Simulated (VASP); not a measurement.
Here is a VASP 6.6.1 calculation.

File INCAR:

```
ALGO = Normal
EDIFF = 1E-6
ENCUT = 520
GGA = CA
ISIF = 2
ISMEAR = -1
LASPH = T
LCHARG = F
LREAL = F
LWAVE = F
NBANDS = 33
NELM = 100
PREC = Accurate
SIGMA = 0.05
```

File KPOINTS:

```
k-points
0
Gamma
  4 4 4
```

POSCAR

```
Ti3Sn
1.0
    4.1569290000      0.0000000000      0.0000000000
    0.0000000000      4.1569290000      0.0000000000
    0.0000000000      0.0000000000      4.1569290000
Ti Sn
3 1
Direct
    0.4946239301      0.5088328853      0.0072150342
    0.4902869620     -0.0292686179      0.5150119763
    0.0129050955      0.4908687143      0.5199125830
   -0.0064662877      0.0187802084      0.0146456763
```

Potentials or basis: VASP PAW LDA potentials, release 64 (Ti_sv, Sn_d).

Run with:

```sh
$ cat potpaw_LDA.64/Ti_sv/POTCAR potpaw_LDA.64/Sn_d/POTCAR > POTCAR
$ mpirun -np 1 vasp_std > vasp.out
```

(1) What does it give for the pressure?

(2) What does it give for the band gap on the k mesh?

Results:

(1) -7.0 GPa.

(2) zero (bands 25 and 26 overlap by 0.77 eV).

Caveat: the k points lie up to 0.38 Å⁻¹ apart, too coarse for converged energies and pressures of a metal; spin-orbit coupling is left out, which moves the levels of the heavy elements.

Run time: the LDA single point behind this (4 atoms in its input) took 2 min (wall time) on one MPI rank of Intel Xeon 8259CL. The host was shared with other jobs, which can slow a run.
